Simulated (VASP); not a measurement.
# B19N17 (a cell with a defect) in VASP: a series of runs

The runs below take B19N17 (a cell with a defect) through single point, with LDA, PBE.

Program: VASP 6.6.1. These are calculated values, not measurements. Logs are shortened: lines on timing, memory, paths and dates and some standing lists are left out, and cuts for length are marked.

### Step 1. The cell of the first run

The cell holds a defect, 36 atoms: a = 7.465 Å, b = 7.465 Å, c = 6.495 Å, α = 90.00°, β = 90.00°, γ = 120.00°.

### Step 2. Single point, LDA

INCAR

```
ALGO = Normal
EDIFF = 1E-6
ENCUT = 520
GGA = CA
GGA_COMPAT = False
ISIF = 2
ISMEAR = -1
LASPH = True
LCHARG = True
LELF = True
LREAL = Auto
LVHAR = True
LWAVE = False
NBANDS = 95
NELM = 120
PREC = Accurate
SIGMA = 0.01
```

KPOINTS

```
Automatic mesh
0
Gamma
  1 1 1
  0.25 0.25 0.25
```

POSCAR

```
B19N17
1.0
    7.4650312844      0.0000000000      0.0000000000
   -3.7325156422      6.4649067324      0.0000000000
    0.0000000000      0.0000000000      6.4954828762
B N
19 17
Direct
    0.1843084496      0.2590776894      0.2575491845
    0.1462643066      0.0735165107      0.7423184784
    0.1835577104      0.5914733948      0.2340690708
    0.1461828137      0.4072261818      0.7436174827
    0.1832776349      0.9262399320      0.2347435404
    0.1465814508      0.7406125556      0.7347085122
    0.5130105180      0.2479841073      0.3119865267
    0.4795074685      0.0737004100      0.7429033136
    0.5123639029      0.5990738117      0.3144073969
    0.4741223576      0.4043266551      0.7194160635
    0.6362486492      0.4855904110      0.4146279013
    0.5148527861      0.9244497468      0.2373988879
    0.4794480579      0.7403422041      0.7443670223
    0.8485761000      0.2580073806      0.2463912486
    0.8139773512      0.0743565451      0.7435539768
    0.8595390883      0.5967286318      0.2835773158
    0.8140555488      0.4049393628      0.7178926701
    0.8483931933      0.9244230052      0.2483480852
    0.8139918632      0.7435275025      0.7185445159
    0.0360283745      0.1848108060      0.7430386826
    0.2942990241      0.1463445184      0.2610950933
    0.0348736516      0.5177110965      0.7334342231
    0.2944186221      0.4827118719      0.2591029634
    0.0349508485      0.8507842452      0.7311396314
    0.2926282760      0.8137121104      0.2314818453
    0.3682372996      0.1835848890      0.7455450060
    0.6251457438      0.1460747649      0.2503255623
    0.3683753491      0.5182710860      0.7465359287
    0.3692316615      0.8512937045      0.7422584062
    0.6245501226      0.8142443991      0.2542347438
    0.7029595301      0.1851333997      0.7397903800
    0.9600807652      0.1476790368      0.2431010567
    0.6997585995      0.5166043121      0.6818306306
    0.9609062569      0.4811651690      0.2369961462
    0.7028311755      0.8511373880      0.7416745339
    0.9614015679      0.8147376289      0.2376447385
```

Potentials or basis: VASP PAW LDA potentials, release 64 (B, N).

Launch:

```bash
cat potpaw_LDA.64/B/POTCAR potpaw_LDA.64/N/POTCAR > POTCAR
mpirun -np 1 vasp_std > vasp.out
```

OUTCAR:

```text
EDIFF = 1E-6
   ENCUT = 520
   GGA = CA
   ISIF = 2
   ISMEAR = -1
   LASPH = True
   LREAL = Auto
   NELM = 120
   PREC = Accurate

 ion  position               nearest neighbor table
   1  0.184  0.259  0.258-  21 1.44  23 1.45  32 1.45
   2  0.146  0.074  0.742-  20 1.43  26 1.44  24 1.44
   3  0.184  0.591  0.234-  23 1.43  25 1.44  34 1.44
   4  0.146  0.407  0.744-  22 1.44  28 1.44  20 1.44
   5  0.183  0.926  0.235-  21 1.43  36 1.43  25 1.43
   6  0.147  0.741  0.735-  24 1.43  29 1.44  22 1.44
   7  0.513  0.248  0.312-  27 1.44  21 1.45  11 1.67
   8  0.480  0.074  0.743-  26 1.43  29 1.44  31 1.44
   9  0.512  0.599  0.314-  30 1.45  23 1.46  11 1.67
  10  0.474  0.404  0.719-  28 1.43  26 1.44  33 1.48
  11  0.636  0.486  0.415-   9 1.67   7 1.67  16 1.68  33 1.78
  12  0.515  0.924  0.237-  30 1.43  27 1.44  25 1.44
  13  0.479  0.740  0.744-  29 1.43  28 1.44  35 1.44
  14  0.849  0.258  0.246-  32 1.43  34 1.44  27 1.44
  15  0.814  0.074  0.744-  31 1.43  20 1.44  35 1.44
  16  0.860  0.597  0.284-  34 1.44  36 1.44  11 1.68
  17  0.814  0.405  0.718-  31 1.43  22 1.43  33 1.48
[... 13 lines left out ...]
  31  0.703  0.185  0.740-  17 1.43  15 1.43   8 1.44
  32  0.960  0.148  0.243-  14 1.43  18 1.44   1 1.45
  33  0.700  0.517  0.682-  10 1.48  17 1.48  19 1.49  11 1.78
  34  0.961  0.481  0.237-  16 1.44   3 1.44  14 1.44
  35  0.703  0.851  0.742-  19 1.42  15 1.44  13 1.44
  36  0.961  0.815  0.238-   5 1.43  18 1.44  16 1.44

  LATTYP: Found a hexagonal cell.
 ALAT       =     7.4650312844
 C/A-ratio  =     0.8701213202

  Lattice vectors:

 A1 = (   7.4650312844,   0.0000000000,   0.0000000000)
 A2 = (  -3.7325156422,   6.4649067324,   0.0000000000)
 A3 = (   0.0000000000,   0.0000000000,   6.4954828762)

Analysis of symmetry for initial positions (statically):
=====================================================================
 Subroutine PRICEL returns:
 Original cell was already a primitive cell.

 Routine SETGRP: Setting up the symmetry group for a
 hexagonal supercell.

 Subroutine GETGRP returns: Found  1 space group operations
 (whereof  1 operations were pure point group operations)
 out of a pool of 24 trial point group operations.

The static configuration has the point symmetry C_1 .

Analysis of symmetry for dynamics (positions and initial velocities):
=====================================================================
 Subroutine PRICEL returns:
 Original cell was already a primitive cell.

 Routine SETGRP: Setting up the symmetry group for a
 hexagonal supercell.

 Subroutine GETGRP returns: Found  1 space group operations
 (whereof  1 operations were pure point group operations)
 out of a pool of 24 trial point group operations.

The dynamic configuration has the point symmetry C_1 .

 Subroutine INISYM returns: Found  1 space group operations
 (whereof  1 operations are pure point group operations),
 and found     1 'primitive' translations

----------------------------------------------------------------------------------------

                                     Primitive cell

  volume of cell :     313.4768

  direct lattice vectors                    reciprocal lattice vectors
     7.465031284  0.000000000  0.000000000     0.133957911  0.077340636  0.000000000
    -3.732515642  6.464906732  0.000000000     0.000000000  0.154681273  0.000000000
     0.000000000  0.000000000  6.495482876     0.000000000  0.000000000  0.153953142

  length of vectors
     7.465031284  7.465031284  6.495482876     0.154681273  0.154681273  0.153953142

  position of ions in fractional coordinates (direct lattice)
     0.184308450  0.259077689  0.257549185
     0.146264307  0.073516511  0.742318478
     0.183557710  0.591473395  0.234069071
     0.146182814  0.407226182  0.743617483
     0.183277635  0.926239932  0.234743540
     0.146581451  0.740612556  0.734708512
[... 28 lines left out ...]
     0.702831176  0.851137388  0.741674534
     0.961401568  0.814737629  0.237644739

  ion indices of the primitive-cell ions
   primitive index   ion index
                 1           1
                 2           2
                 3           3
                 4           4
                 5           5
                 6           6
[... 28 lines left out ...]
                35          35
                36          36

----------------------------------------------------------------------------------------

 KPOINTS: Automatic mesh

Automatic generation of k-mesh.
 Grid dimensions read from file:
 generate k-points for:    1    1    1

 Generating k-lattice:

  Cartesian coordinates                     Fractional coordinates (reciprocal lattice)
     0.133957911  0.077340636  0.000000000     1.000000000 -0.000000000  0.000000000
     0.000000000  0.154681273  0.000000000     0.000000000  1.000000000  0.000000000
     0.000000000  0.000000000  0.153953142     0.000000000  0.000000000  1.000000000

  Length of vectors
     0.154681273  0.154681273  0.153953142

  Shift w.r.t. Gamma in fractional coordinates (k-lattice)
     0.250000000  0.250000000  0.250000000

 Subroutine IBZKPT returns following result:
 ===========================================

 Found      6 irreducible k-points:

 Following reciprocal coordinates:
            Coordinates               Weight
  0.250000  0.250000  0.250000      2.000000
 -0.250000  0.500000  0.250000      2.000000
  0.500000  0.250000  0.250000      2.000000
 -0.250000 -0.250000  0.250000      2.000000
  0.250000  0.500000  0.250000      2.000000
  0.500000 -0.250000  0.250000      2.000000
   k-points           NKPTS =      6   k-points in BZ     NKDIM =      6   number of bands    NBANDS=     95
   number of dos      NEDOS =    301   number of ions     NIONS =     36
   total plane-waves  NPLWV = 150528
   dimension x,y,z NGX =    56 NGY =   56 NGZ =   48
   dimension x,y,z NGXF=   112 NGYF=  112 NGZF=   96
   ions per type =              19  17
   NGX,Y,Z   is equivalent  to a cutoff of  12.47, 12.47, 12.29 a.u.
   NGXF,Y,Z  is equivalent  to a cutoff of  24.94, 24.94, 24.57 a.u.
 SYSTEM =  unknown system
   PREC   = accura    normal or accurate (medium, high low for compatibility)
   ISTART =      0    job   : 0-new  1-cont  2-samecut
   ICHARG =      2    charge: 1-file 2-atom 10-const
   ISPIN  =      1    spin polarized calculation?
   LNONCOLLINEAR =      F non collinear calculations
   LSORBIT =      F    spin-orbit coupling
   LASPH  =      T    aspherical Exc in radial PAW
   ENCUT  =  520.0 eV  38.22 Ry    6.18 a.u.  13.88 13.88 12.08*2*pi/ulx,y,z
   NELM   =    120;   NELMIN=  2; NELMDL= -5     # of ELM steps
   EDIFF  = 0.1E-05   stopping-criterion for ELM
   LREAL  =      T    real-space projection
   EDIFFG = 0.1E-04   stopping-criterion for IOM
   NSW    =      0    number of steps for IOM
   IBRION =     -1    ionic relax: 0-MD 1-quasi-New 2-CG
   NFREE  =      0    steps in history (QN), initial steepest desc. (CG)
   ISIF   =      2    stress and relaxation
   ISYM   =      2    0-nonsym 1-usesym 2-fastsym
   POTIM  = 0.5000    time-step for ionic-motion
   TEBEG  =    0.0;   TEEND  =   0.0 temperature during run
   PSTRESS=    0.0 pullay stress
   NELECT =     142.0000    total number of electrons
   NUPDOWN=      -1.0000    fix difference up-down
   EMIN   =  10.00;   EMAX   =-10.00  energy-range for DOS
   EFERMI =   0.00;   METHOD = LEGACY
   ISMEAR =    -1;   SIGMA  =   0.01  broadening in eV -4-tet -1-fermi 0-gaus
   EFERMI_NEDOS =   21; number of points for ismear=-14 and -15
   IALGO  =     38    algorithm
   IMIX   =      4    mixing-type and parameters
     AMIX     =   0.40;   BMIX     =  1.00
     AMIX_MAG =   1.60;   BMIX_MAG =  1.00
  volume/ion in A,a.u.               =       8.71        58.76
  Fermi-wavevector in a.u.,A,eV,Ry     =   1.257291  2.375936 21.507829  1.580781
  Thomas-Fermi vector in A             =   2.390957
   LORBIT       =      0    0 simple, 1 ext, 2 COOP (PROOUT), +10 PAW based schemes
   GGA     = CA    functional components
   LHFCALC =     F    Hartree Fock is set to
   AEXX    =    0.0000 exact exchange contribution
   IVDW    =     0    specifies the selected vdW correction
   LEPSILON=     F    determine dielectric tensor
   LRPA    =     F    only Hartree local field effects (RPA)
 non-spin polarized calculation
  energy-cutoff  :      520.00
  volume of cell :      313.48
 maximum number of plane-waves:      8452
   NGX = 27   NGY = 27   NGZ = 25

 number of electron     142.0000000 magnetization

 Free energy of the ion-electron system (eV)
  ---------------------------------------------------
  ext. energy  EPLUGINS =         0.00000000
  ---------------------------------------------------
  free energy    TOTEN  =      -338.86982896 eV

  energy without entropy =     -338.86982896  energy(sigma->0) =     -338.86982896

 E-fermi :   3.6238     XC(G=0): -10.6900

 val. band max:        3.3160768691   @ k =  -0.2500   0.5000   0.2500
 cond. band min:       5.5398528496   @ k =  -0.2500   0.5000   0.2500
 fundamental gap:      2.2237759805
 Fermi energy:         3.6238392098

 k-point     1 :       0.2500    0.2500    0.2500
  band No.  band energies     occupation
      1     -15.1682      2.00000
      2     -14.6623      2.00000
      3     -14.4904      2.00000
      4     -14.2686      2.00000
      5     -13.8628      2.00000
      6     -13.4151      2.00000
[... 75 lines left out ...]
     82       8.7923      0.00000
     83       9.0713      0.00000

 k-point     2 :      -0.2500    0.5000    0.2500
  band No.  band energies     occupation
      1     -15.1675      2.00000
      2     -14.6713      2.00000
      3     -14.4831      2.00000
      4     -14.2694      2.00000
      5     -13.8627      2.00000
      6     -13.4091      2.00000
[... 75 lines left out ...]
     82       8.7699      0.00000
     83       9.1363      0.00000
[... 256 lines left out ...]
     82       8.7617      0.00000
     83       9.1444      0.00000

 k-point     6 :       0.5000   -0.2500    0.2500
  band No.  band energies     occupation
      1     -15.1690      2.00000
      2     -14.6624      2.00000
      3     -14.4901      2.00000
      4     -14.2691      2.00000
      5     -13.8635      2.00000
      6     -13.4124      2.00000
[... 75 lines left out ...]
     82       8.7832      0.00000
     83       9.0805      0.00000
 [bands above 83 left out]

------------------------ aborting loop because EDIFF is reached ----------------------------------------

  FORCE on cell =-STRESS in cart. coord.  units (eV):
  Direction    XX          YY          ZZ          XY          YZ          ZX
  --------------------------------------------------------------------------------------
  -------------------------------------------------------------------------------------
  Total        3.1555166      2.9929593      0.1084330     -1.2163601     -1.0120516     -1.6459943
  in kB       16.1278217     15.2969924      0.5542001     -6.2168072     -5.1725881     -8.4126647
  external PRESSURE =      10.6596714 kB  Pullay stress =       0.0000000 kB

 VOLUME and BASIS-vectors are now :
 -----------------------------------------------------------------------------
  energy-cutoff  :      520.00
  volume of cell :      313.48
      direct lattice vectors                 reciprocal lattice vectors
     7.465031284  0.000000000  0.000000000     0.133957911  0.077340636  0.000000000
    -3.732515642  6.464906732  0.000000000     0.000000000  0.154681273  0.000000000
     0.000000000  0.000000000  6.495482876     0.000000000  0.000000000  0.153953142

 POSITION                                       TOTAL-FORCE (eV/Angst)
 -----------------------------------------------------------------------------------
      0.40886      1.67491      1.67291        -0.170446      0.071068     -0.027625
      0.81747      0.47528      4.82172         0.147787     -0.077391      0.014654
     -0.83742      3.82382      1.52039        -0.200532      0.033420     -0.030390
     -0.42872      2.63268      4.83015         0.201646     -0.072825      0.006989
     -2.08903      5.98805      1.52477        -0.019458      0.023129     -0.011611
     -1.67011      4.78799      4.77229         0.172334     -0.103399      0.001083
[... 28 lines left out ...]
      2.06977      5.50252      4.81753        -0.134280      0.145436     -0.051614
      4.13587      5.26720      1.54362         0.036433     -0.062088      0.119654
 -----------------------------------------------------------------------------------
    total drift:                               -0.001172      0.000174      0.002094

  FREE ENERGIE OF THE ION-ELECTRON SYSTEM (eV)
  ---------------------------------------------------
  free  energy   TOTEN  =      -338.8698289568 eV

  energy  without entropy=     -338.8698289568  energy(sigma->0) =     -338.86982896
```

Wall time 6.7 min (1 thread of Intel Xeon 8481C, shared host); peak memory 0.36 GiB.

What came out:

| Quantity | Value |
| --- | --- |
| Free energy | -338.8698 eV |
| Pressure | 1.1 GPa |
| Largest force | 0.352 eV/Å |
| Band gap on the k mesh | 2.22 eV |

Forces in eV/Å, atoms in the order of the input:
```
B   -0.170  0.071 -0.028
B    0.148 -0.077  0.015
B   -0.201  0.033 -0.030
B    0.202 -0.073  0.007
B   -0.019  0.023 -0.012
B    0.172 -0.103  0.001
B   -0.100 -0.102 -0.045
B    0.151 -0.114  0.020
B   -0.250  0.105 -0.224
B    0.180 -0.074 -0.091
B    0.113 -0.064  0.209
B   -0.174  0.168  0.023
B    0.175 -0.109 -0.012
B   -0.163  0.090  0.024
B    0.167 -0.161 -0.022
B    0.041  0.159 -0.033
B    0.147 -0.068  0.033
B   -0.143  0.100 -0.021
B    0.152 -0.088 -0.050
N   -0.150  0.084 -0.019
N    0.061 -0.022  0.046
N   -0.200  0.110 -0.074
N    0.171 -0.100  0.191
N   -0.154  0.059  0.012
N    0.087 -0.027  0.058
N   -0.122  0.064 -0.092
N    0.034 -0.194  0.106
N   -0.201  0.084 -0.075
N   -0.215  0.119 -0.006
N    0.191 -0.072  0.105
N   -0.176  0.105 -0.063
N    0.278 -0.135  0.022
N   -0.163  0.071 -0.135
N    0.228  0.055  0.094
N   -0.134  0.145 -0.052
N    0.036 -0.062  0.120
```

Stress tensor (GPa, compression positive):
```
 1.61 -0.62 -0.84
-0.62  1.53 -0.52
-0.84 -0.52  0.06
```

### Step 3. Single point, PBE

INCAR

```
SYSTEM = B19N17
PREC = Accurate ; ENCUT = 520
EDIFF = 1E-6 ; ISMEAR = 0
SIGMA = 0.01 ; LREAL = Auto
LASPH = .True. ; NELM = 120
ALGO = Normal ; ISIF = 2
LWAVE = .False. ; LCHARG = .False.
GGA = PE ; NBANDS = 95
GGA_COMPAT = .False.
```

KPOINTS is that of step 2.

POSCAR is that of step 2.

Potentials or basis: VASP PAW PBE potentials, release 64 (B, N).

Launch:

```bash
cat potpaw_PBE.64/B/POTCAR potpaw_PBE.64/N/POTCAR > POTCAR
mpirun -np 1 vasp_std > vasp.out
```

Wall time 9.4 min (1 thread of Intel Xeon 8481C, shared host); peak memory 0.42 GiB.

The run converged. Its results:

- Free energy: -307.9606 eV
- Pressure: 9.0 GPa
- Largest force: 0.319 eV/Å
- Band gap on the k mesh: 2.36 eV

Forces in eV/Å, atoms in the order of the input:
```
B   -0.162  0.078 -0.021
B    0.137 -0.079  0.022
B   -0.201  0.020 -0.040
B    0.197 -0.084  0.013
B   -0.031  0.033 -0.024
B    0.177 -0.103  0.005
B   -0.097  0.057  0.067
B    0.162 -0.116  0.021
B   -0.115  0.029 -0.113
B    0.160 -0.088 -0.061
B    0.079 -0.085  0.013
B   -0.164  0.177  0.016
B    0.181 -0.102 -0.012
B   -0.181  0.097  0.039
B    0.173 -0.161 -0.018
B   -0.112  0.073  0.052
B    0.164 -0.077  0.056
B   -0.147  0.084 -0.007
B    0.154 -0.072 -0.026
N   -0.150  0.086  0.000
N    0.050  0.000 -0.028
N   -0.208  0.122 -0.052
N    0.190 -0.123  0.109
N   -0.150  0.050  0.028
N    0.089 -0.026  0.013
N   -0.117  0.079  0.008
N    0.044 -0.174 -0.002
N   -0.188  0.082  0.025
N   -0.220  0.120  0.004
N    0.220 -0.074  0.011
N   -0.191  0.103 -0.009
N    0.289 -0.133 -0.020
N   -0.127  0.092 -0.037
N    0.223  0.036 -0.034
N   -0.144  0.138  0.011
N    0.014 -0.061 -0.010
```

Stress tensor (GPa, compression positive):
```
11.40 -0.63 -0.81
-0.63 11.30 -0.50
-0.81 -0.50  4.30
```

Levels at points of the mesh, in eV from the valence-band top:
| k point | band 68 | band 69 | band 70 | band 71 | band 72 | band 73 | band 74 | band 75 |
| --- | --- | --- | --- | --- | --- | --- | --- | --- |
| (0.25, 0.25, 0.25) | -1.32 | -0.94 | -0.21 | -0.10 | 2.40 | 3.38 | 3.48 | 3.92 |
